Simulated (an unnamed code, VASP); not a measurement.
Al3GaN4: VASP beside the unnamed code

```xyz
8
Lattice="2.9146 0.0000 0.0000 0.0000 2.9146 0.0000 0.0000 0.0000 8.2588" Properties=species:S:1:pos:R:3 pbc="T T T"
Al    0.0000    0.0000    0.0000
Al    1.4573    1.4573    2.0298
Al    1.4573    1.4573    6.2290
Ga    0.0000    0.0000    4.1294
N     0.0000    0.0000    6.2450
N     1.4573    1.4573    0.0000
N     0.0000    0.0000    2.0138
N     1.4573    1.4573    4.1294
```

Alike in both runs: task relaxation of cell and atoms; functional PBE; k mesh 10 × 10 × 4; occupations gaussian, width 0.02 eV; no spin polarisation.

```csv
,VASP,unnamed code
version,VASP 6.6.1,unnamed code
potentials or method,"VASP PAW PBE potentials, release 64 (Al, Ga_d, N), cutoff 600 eV","scalar-relativistic, plane waves, PAW"
valence electrons in the cell,42,42
```

|  | VASP | unnamed code | unnamed code less VASP |
| --- | --- | --- | --- |
| gap on the k mesh at the Fermi level, each at its own relaxed structure (eV) | 2.32 | 2.33 | +0.010 |
| relaxed volume (Å³/atom) | 8.76 | 8.77 | +0.005 |
| relaxed length of the cell vector where the two differ most (Å) | 8.258 | 8.261 | +0.0029 |

The hosts were shared, and the unnamed code was a development build.
